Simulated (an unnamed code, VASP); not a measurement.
**One calculation of Mg3S2, two programs**

INCAR

```
  PREC = Accurate
  ENCUT = 600
  EDIFF = 1E-6
  ISMEAR = 0
  SIGMA = 0.02
  LREAL = F
  LASPH = T
  NELM = 80
  ALGO = Normal
  ISIF = 3
  LWAVE = F
  LCHARG = F
  GGA = PE
  IBRION = 2
  NSW = 100
  EDIFFG = -0.01
```

File KPOINTS:

```
Automatic mesh
0
Gamma
  12 12 2
```

The input POSCAR:

```
Mg3S2
1.0
    3.6787349039      0.0000000000      0.0000000000
   -1.8393674520      3.1858778806      0.0000000000
    0.0000000000      0.0000000000     17.7589479049
Mg S
6 4
Direct
    0.3333333333      0.6666666667      0.8297855227
    0.6666666667      0.3333333333      0.3297855227
    0.6666666667      0.3333333333      0.1702144773
    0.3333333333      0.6666666667      0.6702144773
    0.0000000000      0.0000000000      0.0000000000
    0.0000000000      0.0000000000      0.5000000000
    0.6666666667      0.3333333333      0.9140381601
    0.3333333333      0.6666666667      0.4140381601
    0.6666666667      0.3333333333      0.5859618399
    0.3333333333      0.6666666667      0.0859618399
```

Input for the unnamed code:

```yaml
crystal:
  lattice:
    - [3.6787349039, 0.0, 0.0]
    - [-1.839367452, 3.1858778806, 0.0]
    - [0.0, 0.0, 17.7589479049]
  atoms:
    - { symbol: Mg, position: [0.3333333333, 0.6666666667, 0.8297855227] }
    - { symbol: Mg, position: [0.6666666667, 0.3333333333, 0.3297855227] }
    - { symbol: Mg, position: [0.6666666667, 0.3333333333, 0.1702144773] }
    - { symbol: Mg, position: [0.3333333333, 0.6666666667, 0.6702144773] }
    - { symbol: Mg, position: [0.0, 0.0, 0.0] }
    - { symbol: Mg, position: [0.0, 0.0, 0.5] }
    - { symbol: S, position: [0.6666666667, 0.3333333333, 0.9140381601] }
    - { symbol: S, position: [0.3333333333, 0.6666666667, 0.4140381601] }
    - { symbol: S, position: [0.6666666667, 0.3333333333, 0.5859618399] }
    - { symbol: S, position: [0.3333333333, 0.6666666667, 0.0859618399] }
basis:
  ecutwfc: 420
kpoints:
  mp_grid: { grid: [12, 12, 2] }
hamiltonian:
  xc: pbe
scf:
  occupations: { method: gaussian, width: 0.02 }
output:
  forces: true
  stress: true
  eigenvalues: true
  write_density: true
  write_potential: true
  elf: true
  volumetric_format: npy
relax:
  adjacent_minimum: "off"
  f_tol: 0.01
  max_steps: 80
  cell: { stress_tol: 0.05 }
```

Change from the starting cell: species swapped into the Ti3C2 type (P6_3/mmc, No. 194).

Alike in both runs: task relaxation of cell and atoms; functional PBE; k mesh 12 × 12 × 2; occupations gaussian, width 0.02 eV; no spin polarisation.

```csv
,VASP,unnamed code
version,VASP 6.6.1,unnamed code
potentials or method,"VASP PAW PBE potentials, release 64 (Mg, S)","scalar-relativistic, plane waves, PAW"
plane-wave cutoff (eV),600,420
valence electrons in the cell,36,84
```

The unnamed code gave:

* gap on the k mesh at the Fermi level, each at its own relaxed structure (eV): 0.35
* relaxed volume (Å³/atom): 20.97
* relaxed length of the cell vector where the two differ most in proportion (Å): 3.695

Question: Which values does VASP return?

Answer: gap on the k mesh at the Fermi level, each at its own relaxed structure (eV): 0.34; relaxed volume (Å³/atom): 20.90; relaxed length of the cell vector where the two differ most in proportion (Å): 3.691.

VASP's potentials hold 36 valence electrons a cell and the unnamed code's 84, so a difference there can come from the potentials and not from the codes.

How long it took:

- unnamed code: 36 s of wall time on 1 thread of an AMD EPYC 9R45 (Zen 5), started by `dft run input.yaml --threads 1 --pin off --max-ram 2560MiB --backend cpu --events-out ev --progress --plain --runs-dir out`.

Each run was timed once on a host shared with other jobs, which can slow it. The unnamed code's time covers its whole relaxation, of 5 steps. The unnamed code was a development build.
